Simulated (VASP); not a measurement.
# Be2CdO3 (P6/mmm) in VASP: a series of runs, part 2 of 2

VASP 6.6.1. Earlier steps stand in the parts before.

## (3) Single point, PBE

This run uses another cell than the first one, of 8.76 Å³/atom.

INCAR reads:

```
SYSTEM = Be2CdO3
PREC = Accurate
ENCUT = 600
EDIFF = 1E-6
ISMEAR = 0
SIGMA = 0.15
LREAL = .FALSE.
LASPH = .TRUE.
NELM = 120
ALGO = Normal
ISIF = 2
LWAVE = .FALSE.
LCHARG = .FALSE.
GGA = PE
NBANDS = 26
GGA_COMPAT = .FALSE.
```

KPOINTS reads:

```
Automatic mesh
0
G
  3 3 4
  0 0 0
```

POSCAR reads:

```
Be2CdO3
1.0
    4.9255912213      0.0000000000      0.0000000000
   -2.4627956106      4.2656871263      0.0000000000
    0.0000000000      0.0000000000      2.5003075953
Be Cd O
2 1 3
Direct
    0.3333333333      0.6666666667      0.0000000000
    0.6666666667      0.3333333333      0.0000000000
    0.0000000000      0.0000000000      0.0000000000
    0.5000000000      0.0000000000      0.5000000000
    0.5000000000      0.5000000000      0.5000000000
    0.0000000000      0.5000000000      0.5000000000
```

Potentials or basis: VASP PAW PBE potentials, release 64 (Be, Cd, O).

Run with:

```console
$ cat potpaw_PBE.64/Be/POTCAR potpaw_PBE.64/Cd/POTCAR potpaw_PBE.64/O/POTCAR > POTCAR
$ mpirun -np 1 vasp_std > vasp.out
```

OUTCAR:

```text
SYSTEM = Be2CdO3
   PREC = Accurate
   ENCUT = 600
   EDIFF = 1E-6
   ISMEAR = 0
   LREAL = .FALSE.
   LASPH = .TRUE.
   NELM = 120
   ISIF = 2
   GGA = PE

 ion  position               nearest neighbor table
   1  0.333  0.667  0.000-   4 1.89   4 1.89   6 1.89   6 1.89   5 1.89   5 1.89   3 2.84   3 2.84
                             3 2.84
   2  0.667  0.333  0.000-   4 1.89   4 1.89   6 1.89   6 1.89   5 1.89   5 1.89   3 2.84   3 2.84
                             3 2.84
   3  0.000  0.000  0.000-   6 2.76   6 2.76   6 2.76   6 2.76   4 2.76   4 2.76   4 2.76   4 2.76
                             5 2.76   5 2.76   5 2.76   5 2.76   1 2.84   2 2.84   1 2.84   2 2.84
   4  0.500  0.000  0.500-   1 1.89   2 1.89   1 1.89   2 1.89   3 2.76   3 2.76   3 2.76   3 2.76

[... 455 lines left out ...]
  Total        0.2557996      0.2557996      0.1920160      0.0000000      0.0000000      0.0000000
  in kB        7.8013465      7.8013465      5.8560824      0.0000000      0.0000000      0.0000000
  external PRESSURE =       7.1529251 kB  Pullay stress =       0.0000000 kB

 VOLUME and BASIS-vectors are now :
 -----------------------------------------------------------------------------
  energy-cutoff  :      600.00
  volume of cell :       52.53
      direct lattice vectors                 reciprocal lattice vectors
     4.925591221  0.000000000  0.000000000     0.203021314  0.117214410  0.000000000
    -2.462795611  4.265687126  0.000000000     0.000000000  0.234428820  0.000000000
     0.000000000  0.000000000  2.500307595     0.000000000  0.000000000  0.399950791

 POSITION                                       TOTAL-FORCE (eV/Angst)
 -----------------------------------------------------------------------------------
     -0.00000      2.84379      0.00000         0.000000     -0.000000      0.000000
      2.46280      1.42190      0.00000        -0.000000      0.000000     -0.000000
      0.00000      0.00000      0.00000         0.000000      0.000000     -0.000000
      2.46280      0.00000      1.25015         0.000000      0.000000     -0.000000
      1.23140      2.13284      1.25015         0.000000      0.000000     -0.000000
     -1.23140      2.13284      1.25015         0.000000      0.000000     -0.000000
 -----------------------------------------------------------------------------------
    total drift:                               -0.000000      0.000000     -0.000000

  FREE ENERGIE OF THE ION-ELECTRON SYSTEM (eV)
  ---------------------------------------------------
  free  energy   TOTEN  =       -29.9146417592 eV

  energy  without entropy=      -29.8825805376  energy(sigma->0) =      -29.89861115
```

Wall time 29 s (1 thread of Intel Xeon 8259CL, shared host); peak memory 0.18 GiB.

Results:

- Free energy: -29.9146 eV
- Pressure: 0.7 GPa
- Band gap on the k mesh: zero (bands 17 and 18 overlap by 0.46 eV)

Stress tensor (GPa, compression positive):
```
0.78 0.00 0.00
0.00 0.78 0.00
0.00 0.00 0.59
```

Levels at points of the mesh, in eV from the Fermi level:
```tsv
k point	band 13	band 14	band 15	band 16	band 17	band 18	band 19	band 20	band 21	band 22
(0.00, 0.00, 0.00)	-1.70	-0.93	-0.93	-0.72	-0.24	-0.24	7.71	7.92	7.92	8.18
(0.00, 0.00, 0.50)	-2.93	-2.93	-0.08	0.05	0.05	2.11	4.42	4.42	5.48	6.43
```

Caveat: the k points lie up to 0.63 Å⁻¹ apart; semilocal functionals underestimate gaps, so a narrow gap can read as zero.

## (4) Relaxation of cell and atoms, PBE

This run uses another cell than the first one, of 11.58 Å³/atom.

INCAR reads:

```
PREC = Accurate ; ENCUT = 600
EDIFF = 1E-7 ; ISMEAR = 0
SIGMA = 0.15 ; LREAL = F
LASPH = T ; NELM = 120
ALGO = Normal ; ISIF = 3
LWAVE = F ; LCHARG = F
GGA = PE ; IBRION = 2
NSW = 36 ; EDIFFG = -0.08
GGA_COMPAT = F ; NELMIN = 4
```

KPOINTS reads:

```
Automatic mesh
0
Gamma
  3 3 3
```

POSCAR reads:

```
Be2CdO3
1.0
    4.3146065500      0.0000000000      0.0000000000
   -2.1573032700      3.7365588800      0.0000000000
    0.0000000000      0.0000000000      4.3112095200
Be Cd O
2 1 3
Direct
    0.3333333300      0.6666666700      0.5000000000
    0.6666666700      0.3333333300      0.5000000000
    0.0000000000      0.0000000000      0.5000000000
    0.5000000000      0.0000000000      0.0000000000
    0.0000000000      0.5000000000      0.0000000000
    0.5000000000      0.5000000000      0.0000000000
```

Run with:

```console
$ cat potpaw_PBE.64/Be/POTCAR potpaw_PBE.64/Cd/POTCAR potpaw_PBE.64/O/POTCAR > POTCAR
$ mpirun -np 1 vasp_std > vasp.out
```

Wall time 4.8 min (1 thread of Intel Xeon 8259CL, shared host); peak memory 0.23 GiB.

It converged, with:

* Free energy: -29.7411 eV
* Relaxed volume: 8.82 Å³/atom
* Relaxed cell: a = 4.942 Å, b = 4.942 Å, c = 2.503 Å, α = 90.00°, β = 90.00°, γ = 120.00°
* Space group after relaxing (to 0.1 Å): P6/mmm (No. 191)
* Pressure after relaxing: -0.1 GPa
* Band gap on the k mesh: zero (bands 17 and 18 overlap by 0.03 eV)

Stress tensor (GPa, compression positive):
```
-0.12  0.00  0.00
 0.00 -0.12  0.00
 0.00  0.00 -0.02
```

Final structure:
```xyz
6
Lattice="4.9416 0.0000 0.0000 -2.4708 4.2795 0.0000 0.0000 0.0000 2.5025" Properties=species:S:1:pos:R:3 pbc="T T T"
Be    0.0000    2.8530    1.2513
Be    2.4708    1.4265    1.2513
Cd    0.0000    0.0000    1.2513
O     2.4708    0.0000    0.0000
O    -1.2354    2.1398    0.0000
O     1.2354    2.1398    0.0000
```

Levels at points of the mesh, in eV from the Fermi level:
```
           k point  band 13  band 14  band 15  band 16  band 17  band 18  band 19  band 20  band 21
(0.00, 0.00, 0.00)    -1.59    -0.85    -0.85    -0.64    -0.15    -0.15     7.71     7.94     8.21
```

Caveat: the k points lie up to 0.84 Å⁻¹ apart in the final cell; the volume moved by over 15 % at a fixed basis, so the end points are rough; semilocal functionals underestimate gaps, so a narrow gap can read as zero.

## (5) Overview

```csv
task,cell,k mesh,gap on the mesh (eV),pressure (GPa)
single point,"a = 4.935, b = 4.935, c = 2.497 Å, angles 90.0, 90.0, 120.0°, 6 atoms",3 × 3 × 3,none,0.8
single point,"a = 4.926, b = 4.926, c = 2.500 Å, angles 90.0, 90.0, 120.0°, 6 atoms",3 × 3 × 4,none,0.7
relaxation of cell and atoms,"relaxed from a = 4.315, b = 4.315, c = 4.311 Å, angles 90.0, 90.0, 120.0°, 6 atoms",3 × 3 × 3,none,-0.1
```

Alike in all rows: level PBE; potentials or basis VASP PAW PBE potentials, release 64 (Be, Cd, O); no spin polarisation; cutoff (eV) 600; smearing gaussian 0.15 eV.

Caveats: all runs use coarse meshes; semilocal functionals underestimate gaps, so a narrow gap can read as zero; the volume moved by over 15 % at a fixed basis, so the end points are rough (at least some runs).

Absolute energies hang on the potentials; compare differences alone.
